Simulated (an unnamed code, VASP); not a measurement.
BP: VASP beside the unnamed code

INCAR

```
SYSTEM = BP
ALGO     = Normal         ! electronic algorithm
EDIFF    = 1E-7           ! SCF threshold, eV
EDIFFG   = -0.002         ! ionic threshold
ENCUT    = 450            ! plane-wave cutoff, eV
GGA      = PS             ! functional
GGA_COMPAT= .FALSE.      
IBRION   = 2              ! ionic algorithm
ISIF     = 2              ! what is computed and relaxed
ISMEAR   = 0              ! smearing method
LASPH    = .TRUE.         ! aspherical terms in the spheres
LCHARG   = .FALSE.        ! write CHGCAR
LREAL    = .FALSE.        ! projectors in reciprocal space
LWAVE    = .FALSE.        ! write WAVECAR
NELM     = 120            ! most SCF steps
NELMIN   = 4            
NSW      = 50             ! ionic steps
PREC     = Accurate       ! precision mode
SIGMA    = 0.01           ! smearing width, eV
```

Contents of KPOINTS:

```
k-points
0
G
  8 8 8
  0 0 0
```

Contents of POSCAR:

```
BP
1.0
   -0.0113003514      2.2544201143      2.2544201143
    2.2544201143     -0.0113003514      2.2544201143
    2.2544201143      2.2544201143     -0.0113003514
B P
1 1
Direct
    0.0000000000      0.0000000000      0.0000000000
    0.7500000000      0.7500000000      0.7500000000
```

Input for the unnamed code:

```yaml
crystal:
  lattice:
    - [-0.01130035145, 2.25442011432, 2.25442011432]
    - [2.25442011432, -0.01130035145, 2.25442011432]
    - [2.25442011432, 2.25442011432, -0.01130035145]
  atoms:
    - { symbol: B, position: [0.0, 0.0, 0.0] }
    - { symbol: P, position: [0.75, 0.75, 0.75] }
kpoints:
  mp_grid: { grid: [8, 8, 8] }
scf:
  occupations: { method: fixed }
  convergence: { dr2_threshold: 1.0e-10 }
hamiltonian:
  xc: pbesol
  pseudopotentials: { kind: paw }
output:
  forces: true
  stress: true
  eigenstates:
    kpoints:
      - [0.0, 0.0, 0.0]
      - [0.0, 0.416767098, 0.416767097]
      - [0.416767098, 0.0, 0.416767097]
      - [0.416767098, 0.416767097, 0.0]
      - [0.5, 0.5, 0.0]
      - [0.5, 0.0, 0.5]
      - [0.0, 0.5, 0.5]
      - [0.0, 0.5, 0.0]
      - [0.5, 0.0, 0.0]
      - [0.0, 0.0, 0.5]
      - [0.5, 0.5, 0.5]
relax:
  f_tol: 0.002
  max_steps: 30
```

Change from the starting cell: equal xy, yz and zx engineering shears of -0.5 %, PAW files.

Alike in both runs: task relaxation of the atoms; functional PBEsol; k mesh 8 × 8 × 8; no spin polarisation.

|  | VASP | unnamed code |
| --- | --- | --- |
| version | VASP 6.6.1 | unnamed code |
| potentials or method | VASP PAW PBE potentials, release 64 (B, P) | PAW with the unnamed code's default frozen-core files, scalar-relativistic |
| plane-wave cutoff (eV) | 450 | 420 |
| occupations | gaussian, width 0.01 eV | fixed |
| valence electrons in the cell | 8 | 8 |

|  | VASP | unnamed code | unnamed code less VASP |
| --- | --- | --- | --- |
| gap on the k mesh at the Fermi level, each at its own relaxed structure (eV) | 1.10 | 1.11 | +0.005 |

VASP's potentials were made for PBE, not for PBEsol.

Cost of the runs:

- unnamed code: 3.5 s of wall time on 1 thread of an Intel Xeon Platinum 8488C (Sapphire Rapids), started by `dft run input.yaml --threads 1 --pin off --max-ram 3072MiB --backend cpu --events-out ev --progress --plain --runs-dir out`.

Each time is that of a single run on a shared host, so it is rough. The unnamed code's time covers its whole relaxation, of 3 steps. The unnamed code was a development build.
